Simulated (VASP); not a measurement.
## Sn3Se: single point with revPBE

Sn3Se:

```
CELL_PARAMETERS angstrom
4.79392 0.00000 0.00000
0.00000 4.79392 0.00000
0.00000 0.00000 4.79392
ATOMIC_POSITIONS crystal
Se 0.00000 0.00000 0.00000
Sn 0.00000 0.50000 0.50000
Sn 0.50000 0.00000 0.50000
Sn 0.50000 0.50000 0.00000
```

| Quantity | Value |
| --- | --- |
| Program | VASP 6.6.1 |
| Task | single point |
| Functional | revPBE |
| Potentials or basis | VASP PAW PBE potentials, release 64 (Se, Sn_d) |
| Cutoff | 500 eV |
| k mesh | 5 × 5 × 5 |
| Occupations | fermi-dirac, width 0.1 eV |
| Spin | no spin polarisation |
| Dipole correction | no |
| Further INCAR settings | ALGO = Normal; EDIFF = 1e-06; NBANDS = 32 |

```
Pressure               : 0.0 GPa
Band gap on the k mesh : zero (bands 24 and 25 overlap by 1.44 eV)
```

Levels at points of the mesh, in eV from the Fermi level:
```csv
k point,band 22,band 23,band 24,band 25,band 26,band 27
"(0.00, 0.00, 0.00)",-4.11,0.00,0.00,0.00,2.28,2.28
```

It used 27 s of CPU time on 1 thread of Intel(R) Xeon(R) Processor (Emerald Rapids) (shared host).

Caveat: the PAW data sets were made with another functional, which shifts forces and pressure a little; spin-orbit coupling is left out, which moves the levels of the heavy elements.
